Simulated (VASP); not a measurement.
## TaN: single point with PBEsol

Crystal: TaN.

```
Ta N
1.0
     0.00000    2.39690    2.17900
     1.96110    0.00000    2.17900
     1.96110    2.39690    0.00000
Ta N
1 1
Cartesian
  1.9611 2.3969 2.1790
  0.0000 0.0000 0.0000
```

This cell differs from its parent crystal: strain -0.1000 x Voigt [1, -1, 0, 0, 0, 0].

* Program: VASP 6.6.1
* Task: single point
* Functional: PBEsol
* Potentials or basis: VASP PAW PBE potentials, release 64 (Ta_pv, N)
* Cutoff: 520 eV
* k mesh: 18 × 18 × 18
* Occupations: gaussian, width 0.15 eV
* Spin: no spin polarisation
* Dipole correction: no
* Further INCAR settings: ALGO = Normal; EDIFF = 1e-07; NBANDS = 15

```
Pressure               : 37.9 GPa
Band gap on the k mesh : zero (bands 8 and 9 overlap by 4.19 eV)
```

Stress tensor (GPa, compression positive):
```
120.10   0.00   0.00
  0.00 -11.82   0.00
  0.00   0.00   5.35
```

Levels at points of the mesh, in eV from the Fermi level:
```tsv
k point	band 6	band 7	band 8	band 9	band 10	band 11
(0.00, 0.00, 0.00)	-3.98	-3.24	-3.05	-2.42	-1.83	-0.66
(0.50, 0.00, 0.00)	-8.14	-8.06	1.52	3.09	3.25	3.73
(0.50, 0.50, 0.00)	-5.30	-4.86	-3.77	0.78	2.35	5.03
(0.50, 0.00, 0.50)	-5.46	-4.49	-3.56	1.59	3.35	4.02
(0.00, 0.50, 0.50)	-5.17	-5.10	-5.01	2.27	2.81	4.63
```

Run time: 2.6 min on 1 thread of Intel(R) Xeon(R) Platinum 8488C (Sapphire Rapids), on a shared host, peak memory 0.37 GiB.

Caveat: the cell differs from its parent crystal (strain -0.1000 x Voigt [1, -1, 0, 0, 0, 0]); the stress differs along the axes, from -12 to 120 GPa; the PAW data sets were made with another functional, which shifts forces and pressure a little; spin-orbit coupling is left out, which moves the levels of the heavy elements.
